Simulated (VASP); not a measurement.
# BN (P6_3/mmc) in VASP: notebook

Runs on BN. Level: r2SCAN. Tasks: elastic constants.

All numbers are computed with VASP 6.6.1; they aren't measurements. Logs are shortened: lines on timing, memory, paths and dates and some standing lists are left out, and cuts for length are marked.

## Step 1: The cell of the first run

It takes space group P6_3/mmc (No. 194, hexagonal). The conventional cell has a = 2.493 Å, b = 2.493 Å, c = 6.221 Å, α = 90.00°, β = 90.00°, γ = 120.00°. Within 1.9 Å of B (site symmetry -6m2) lie 3 N at 1.44 Å. N (site symmetry -6m2) has 3 B at 1.44 Å within 1.9 Å.

## Step 2: Elastic constants, r2SCAN

File INCAR:

```
  ALGO = Normal
  EDIFF = 1E-8
  ENCUT = 660
  GGA_COMPAT = False
  IBRION = 6
  ISIF = 3
  ISMEAR = 0
  KPAR = 4
  LASPH = True
  LCHARG = True
  LMIXTAU = True
  LREAL = False
  LWAVE = False
  METAGGA = R2SCAN
  NELM = 120
  NFREE = 2
  NSW = 1
  POTIM = 0.015
  PREC = Accurate
  SIGMA = 0.01
```

File KPOINTS:

```
k-points
0
Gamma
  10 10 4
```

File POSCAR:

```
BN
1.0
    2.4927677898      0.0000000000      0.0000000000
   -1.2463838949      2.1588002317      0.0000000000
    0.0000000000      0.0000000000      6.2214131515
B N
2 2
Direct
    0.3333333333      0.6666666667      0.2500000000
    0.6666666667      0.3333333333      0.7500000000
    0.3333333333      0.6666666667      0.7500000000
    0.6666666667      0.3333333333      0.2500000000
```

Potentials or basis: VASP PAW PBE potentials, release 64 (B, N).

On the command line:

```console
$ cat potpaw_PBE.64/B/POTCAR potpaw_PBE.64/N/POTCAR > POTCAR
$ mpirun -np 4 vasp_std > vasp.out
```

OUTCAR:

```text
EDIFF = 1E-8
   ENCUT = 660
   IBRION = 6
   ISIF = 3
   ISMEAR = 0
   LASPH = True
   LREAL = False
   METAGGA = R2SCAN
   NELM = 120
   NFREE = 2
   NSW = 1
   POTIM = 0.015
   PREC = Accurate

 ion  position               nearest neighbor table
   1  0.333  0.667  0.250-   4 1.44   4 1.44   4 1.44
   2  0.667  0.333  0.750-   3 1.44   3 1.44   3 1.44
   3  0.333  0.667  0.750-   2 1.44   2 1.44   2 1.44
   4  0.667  0.333  0.250-   1 1.44   1 1.44   1 1.44

  LATTYP: Found a hexagonal cell.
 ALAT       =     2.4927677898
 C/A-ratio  =     2.4957852781

  Lattice vectors:

 A1 = (   2.4927677898,   0.0000000000,   0.0000000000)
 A2 = (  -1.2463838949,   2.1588002317,   0.0000000000)
 A3 = (   0.0000000000,   0.0000000000,   6.2214131515)

Analysis of symmetry for initial positions (statically):
=====================================================================
 Subroutine PRICEL returns:
 Original cell was already a primitive cell.

 Routine SETGRP: Setting up the symmetry group for a
 hexagonal supercell.

 Subroutine GETGRP returns: Found 24 space group operations
 (whereof 12 operations were pure point group operations)
 out of a pool of 24 trial point group operations.

The static configuration has the point symmetry D_3d.
 The point group associated with its full space group is D_6h.

Analysis of symmetry for dynamics (positions and initial velocities):
=====================================================================
 Subroutine PRICEL returns:
 Original cell was already a primitive cell.

 Routine SETGRP: Setting up the symmetry group for a
 hexagonal supercell.

 Subroutine GETGRP returns: Found 24 space group operations
 (whereof 12 operations were pure point group operations)
 out of a pool of 24 trial point group operations.

The dynamic configuration has the point symmetry D_3d.
 The point group associated with its full space group is D_6h.

 Subroutine INISYM returns: Found 24 space group operations
 (whereof 12 operations are pure point group operations),
 and found     1 'primitive' translations

----------------------------------------------------------------------------------------

                                     Primitive cell

  volume of cell :      33.4798

  direct lattice vectors                    reciprocal lattice vectors
     2.492767790  0.000000000  0.000000000     0.401160511  0.231610129  0.000000000
    -1.246383895  2.158800232  0.000000000     0.000000000  0.463220258  0.000000000
     0.000000000  0.000000000  6.221413152     0.000000000  0.000000000  0.160735186

  length of vectors
     2.492767790  2.492767790  6.221413152     0.463220258  0.463220258  0.160735186

  position of ions in fractional coordinates (direct lattice)
     0.333333333  0.666666667  0.250000000
     0.666666667  0.333333333  0.750000000
     0.333333333  0.666666667  0.750000000
     0.666666667  0.333333333  0.250000000

  ion indices of the primitive-cell ions
   primitive index   ion index
                 1           1
                 2           2
                 3           3
                 4           4

----------------------------------------------------------------------------------------

 KPOINTS: k-points
[... 125 lines left out ...]
  -------------------------------------------------------------------------------------
  Total        1.0067745      1.0067745      0.7994120      0.0000000     -0.0000000      0.0000000
  in kB       48.1791850     48.1791850     38.2558561      0.0000000     -0.0000000      0.0000000
  external PRESSURE =      44.8714087 kB  Pullay stress =       0.0000000 kB
[... 95 lines left out ...]
  FREE ENERGIE OF THE ION-ELECTRON SYSTEM (eV)
  ---------------------------------------------------
  free  energy   TOTEN  =       -38.5206974003 eV

  energy  without entropy=      -38.5206974003  energy(sigma->0) =      -38.52069740

[... ionic steps 4 to 18 ...]

--------------------------------------- Ionic step       19  -------------------------------------------

 number of electron      16.0000000 magnetization

------------------------ aborting loop because EDIFF is reached ----------------------------------------
[... 71 lines left out ...]
--------------------------------------- Ionic step       21  -------------------------------------------

 number of electron      15.9999999 magnetization

 Free energy of the ion-electron system (eV)
  ---------------------------------------------------
  ext. energy  EPLUGINS =         0.00000000
  ---------------------------------------------------
  free energy    TOTEN  =       -38.55923428 eV

  energy without entropy =      -38.55923428  energy(sigma->0) =      -38.55923428

 E-fermi :   2.7968     XC(G=0): -11.2093

 val. band max:        2.6993624883   @ k =   0.3000   0.3000   0.0000
 cond. band min:       7.4546868232   @ k =   0.5000   0.0000   0.0000
 fundamental gap:      4.7553243349
 Fermi energy:         2.7968263793

 k-point     1 :       0.0000    0.0000    0.0000
  band No.  band energies     occupation
      1     -16.3377      2.00000
      2     -15.8694      2.00000
      3      -4.1310      2.00000
      4      -1.1866      2.00000
      5       1.2788      2.00000
      6       1.2788      2.00000
      7       1.3512      2.00000
      8       1.3512      2.00000
      9       8.8106      0.00000
     10      14.6581      0.00000
     11      14.9862      0.00000
     12      14.9862      0.00000
[... 331 lines left out ...]
 k-point    24 :       0.4000    0.1000    0.2500
  band No.  band energies     occupation
      1     -12.9882      2.00000
      2     -12.8668      2.00000
      3      -6.3624      2.00000
      4      -6.2713      2.00000
      5      -2.2165      2.00000
      6      -2.1239      2.00000
      7       1.0362      2.00000
      8       2.1561      2.00000
      9       7.9071      0.00000
     10       9.0946      0.00000
     11      13.9788      0.00000
     12      14.2971      0.00000

 [... further k-points ...]

------------------------ aborting loop because EDIFF is reached ----------------------------------------

  FORCE on cell =-STRESS in cart. coord.  units (eV):
  Direction    XX          YY          ZZ          XY          YZ          ZX
  --------------------------------------------------------------------------------------
  -------------------------------------------------------------------------------------
  Total        1.0058610      1.0058610      0.7957628      0.0000000      0.0000000      0.0000000
  in kB       48.1354726     48.1354726     38.0812249      0.0000000      0.0000000      0.0000000
  external PRESSURE =      44.7840567 kB  Pullay stress =       0.0000000 kB
[... 19 lines left out ...]
  FREE ENERGIE OF THE ION-ELECTRON SYSTEM (eV)
  ---------------------------------------------------
  free  energy   TOTEN  =       -38.5592342842 eV

  energy  without entropy=      -38.5592342842  energy(sigma->0) =      -38.55923428

 INTERNAL STRAIN TENSORS FROM STRAINED CELLS
 ============================================

 INTERNAL STRAIN TENSOR FOR ION    1 for displacements in x,y,z  (eV/Angst):
          X           Y           Z          XY          YZ          ZX
  --------------------------------------------------------------------------------
  x    -0.00000    -0.00000    -0.00000   -12.77149     0.00000     0.00000
  y   -12.81476    12.86517     0.00000    -0.00001    -0.00001     0.00001
  z    -0.00000     0.00000     0.00000    -0.00000     0.00093     0.00000

 INTERNAL STRAIN TENSORS FROM DISPLACED ATOMS
 ============================================

 INTERNAL STRAIN TENSOR FOR ION    1 for displacements in x,y,z  (eV/Angst):
          X           Y           Z          XY          YZ          ZX
  --------------------------------------------------------------------------------
  x     0.00000     0.00000     0.00000   -12.78727     0.00000     0.00000
  y   -12.78727    12.78727     0.00000     0.00000     0.00000     0.00000
  z    -0.00000     0.00000     0.00000     0.00000     0.00000     0.00000

 INTERNAL STRAIN TENSOR FOR ION    4 for displacements in x,y,z  (eV/Angst):
          X           Y           Z          XY          YZ          ZX
  --------------------------------------------------------------------------------
  x     0.00000     0.00000     0.00000    13.15165     0.00000     0.00000
  y    13.15165   -13.15165    -0.00000     0.00000     0.00000     0.00000
  z    -0.00000     0.00000     0.00000     0.00000     0.00000     0.00000

 Eigenvectors and eigenvalues of the dynamical matrix
 ----------------------------------------------------

   1 f  =   41.459546 THz   260.498008 2PiTHz 1382.941581 cm-1   171.462826 meV
             X         Y         Z           dx          dy          dz
     -0.000000  1.439200  1.555353     0.530468    0.000012   -0.000000
      1.246384  0.719600  4.666060    -0.530468   -0.000012   -0.000000
     -0.000000  1.439200  4.666060     0.467550    0.000011    0.000000
      1.246384  0.719600  1.555353    -0.467550   -0.000011    0.000000
[... 71 lines left out ...]
  12 f/i=    0.007425 THz     0.046650 2PiTHz    0.247656 cm-1     0.030705 meV
             X         Y         Z           dx          dy          dz
     -0.000000  1.439200  1.555353     0.000000   -0.000000   -0.466930
      1.246384  0.719600  4.666060     0.000000   -0.000000   -0.466930
     -0.000000  1.439200  4.666060     0.000000   -0.000000   -0.531015
      1.246384  0.719600  1.555353     0.000000   -0.000000   -0.531015

--------------------------------------------------------------------------------------------------------

 ELASTIC MODULI CONTR FROM IONIC RELAXATION (kBar)
 Direction    XX          YY          ZZ          XY          YZ          ZX
 --------------------------------------------------------------------------------
 XX        -398.6423    398.6423      0.0000      0.0000     -0.0000      0.0000
 YY         398.6423   -398.6423     -0.0000     -0.0000      0.0000      0.0000
 ZZ           0.0000     -0.0000     -0.0000     -0.0000     -0.0000      0.0000
 XY           0.0000     -0.0000     -0.0000   -398.6423     -0.0000      0.0000
 YZ          -0.0000      0.0000     -0.0000     -0.0000     -0.0000      0.0000
 ZX           0.0000      0.0000      0.0000      0.0000      0.0000      0.0000
 --------------------------------------------------------------------------------

 TOTAL ELASTIC MODULI (kBar)
 Direction    XX          YY          ZZ          XY          YZ          ZX
 --------------------------------------------------------------------------------
 XX        9891.9340   2220.1800     23.8376      0.0000      0.0000      0.0000
 YY        2220.1800   9891.9340     23.8376     -0.0000      0.0000      0.0000
 ZZ          23.8376     23.8376    591.1731     -0.0000     -0.0000      0.0000
 XY           0.0000     -0.0000     -0.0000   3835.8770     -0.0000     -0.0000
 YZ           0.0000      0.0000     -0.0000      0.0000     92.0220      0.0000
 ZX           0.0000      0.0000      0.0000      0.0000      0.0000     92.0248
 --------------------------------------------------------------------------------
```

It took 18 min on 4 MPI ranks of Intel Xeon Platinum 8559C (Emerald Rapids), shared host; peak memory 0.29 GiB.

Results:

* Voigt bulk modulus: 281 GPa
* Highest phonon frequency at Γ, LO-TO splitting left out: 1383 cm⁻¹

Phonon frequencies in cm⁻¹ (negative: imaginary):
```
              q point                                  frequencies
(0.000, 0.000, 0.000)  0 0 0 67 67 173 745 824 1382 1382 1383 1383
```

Elastic tensor in Voigt notation (GPa, in the Cartesian axes of the cell as first typed):
```
994 227   7   0   0   0
227 994   7   0   0   0
  7   7  63   0   0   0
  0   0   0   9   0   0
  0   0   0   0   9   0
  0   0   0   0   0 384
```

Clamped-ion elastic tensor (GPa):
```
1034  187    7    0    0    0
 187 1034    7    0    0    0
   7    7   63    0    0    0
   0    0    0    9    0    0
   0    0    0    0    9    0
   0    0    0    0    0  423
```

Note on the elastic constants: the pressures along x, y and z are 4.8, 4.8 and 3.8 GPa, from the first "in kB" line of OUTCAR. With IBRION = 6, VASP's tables follow a convention in which the nine constants of the upper-left block (C11, C12, …, C33) lack the cell's pressure, while stability, moduli and sound speeds follow from the slopes of stress against strain, which include it. So each of those nine had the mean of the pressures along its two axes added, and the others, such as C44, are unchanged. For a stress that isn't hydrostatic this is approximate, and the constants may still be off by about 0.99 GPa. That makes C11 994 GPa in place of 989, and the Voigt bulk modulus 281 GPa in place of 277. The table in the OUTCAR excerpt is as VASP printed it.

Caveat: the cell is under stress, which shifts elastic constants; the PAW data sets were made with another functional, which shifts forces and pressure a little.

## Step 3: Elastic constants, r2SCAN

This run uses another cell than the first one, of 7.75 Å³/atom.

File INCAR:

```
SYSTEM = BN
PREC     = Accurate       ! precision mode
ENCUT    = 660            ! plane-wave cutoff, eV
EDIFF    = 1E-8           ! SCF threshold, eV
ISMEAR   = 0              ! smearing method
SIGMA    = 0.01           ! smearing width, eV
LREAL    = .FALSE.        ! projectors in reciprocal space
LASPH    = .TRUE.         ! aspherical terms in the spheres
NELM     = 120            ! most SCF steps
ALGO     = Normal         ! electronic algorithm
ISIF     = 3              ! what is computed and relaxed
LWAVE    = .FALSE.        ! write WAVECAR
LCHARG   = .TRUE.         ! write CHGCAR
METAGGA  = R2SCAN         ! meta-GGA
LMIXTAU  = .TRUE.       
NBANDS   = 16             ! bands
IBRION   = 6              ! ionic algorithm
NFREE    = 2            
POTIM    = 0.015          ! step
NSW      = 1              ! ionic steps
GGA_COMPAT= .FALSE.      
KPAR     = 4
```

File KPOINTS:

```
regular mesh
0
G
  10 10 4
  0 0 0
```

File POSCAR:

```
BN
1.0
    2.4825689899      0.0000000000      0.0000000000
   -1.2412844950      2.1499678119      0.0000000000
    0.0000000000      0.0000000000      5.8043891717
B N
2 2
Direct
    0.3333333333      0.6666666667      0.2500000000
    0.6666666667      0.3333333333      0.7500000000
    0.3333333333      0.6666666667      0.7500000000
    0.6666666667      0.3333333333      0.2500000000
```

Potentials or basis: VASP PAW PBE potentials, release 64 (B, N).

On the command line:

```console
$ cat potpaw_PBE.64/B/POTCAR potpaw_PBE.64/N/POTCAR > POTCAR
$ mpirun -np 4 vasp_std > vasp.out
```

Wall time 9.3 min (4 MPI ranks of Intel Xeon 6975P-C (Granite Rapids), shared host); peak memory 0.33 GiB.

Results (log left out):

| Item | Value |
| --- | --- |
| Voigt bulk modulus | 320 GPa |
| Highest phonon frequency at Γ, LO-TO splitting left out | 1406 cm⁻¹ |

Phonon frequencies in cm⁻¹ (negative: imaginary):
| q point | frequencies |
| --- | --- |
| (0.000, 0.000, 0.000) | 0 0 0 92 92 237 706 823 1403 1403 1406 1406 |

Elastic tensor in Voigt notation (GPa, in the Cartesian axes of the cell as first typed):
```
1087  261   18    0    0    0
 261 1087   18    0    0    0
  18   18  110    0    0    0
   0    0    0   17    0    0
   0    0    0    0   17    0
   0    0    0    0    0  413
```

Clamped-ion elastic tensor (GPa):
```
1138  210   18    0    0    0
 210 1138   18    0    0    0
  18   18  110    0    0    0
   0    0    0   17    0    0
   0    0    0    0   17    0
   0    0    0    0    0  464
```

Note on the elastic constants: here the pressures along x, y and z are 10.9, 10.9 and 9.8 GPa, so each of the nine constants of the upper-left block (C11, C12, …, C33) had the mean of the pressures along its two axes added. For a stress that isn't hydrostatic this is approximate, and the constants may still be off by about 1.1 GPa. That makes C11 1087 GPa in place of 1077, and the Voigt bulk modulus 320 GPa in place of 309.

Caveat: the cell is under stress, which shifts elastic constants; the PAW data sets were made with another functional, which shifts forces and pressure a little.
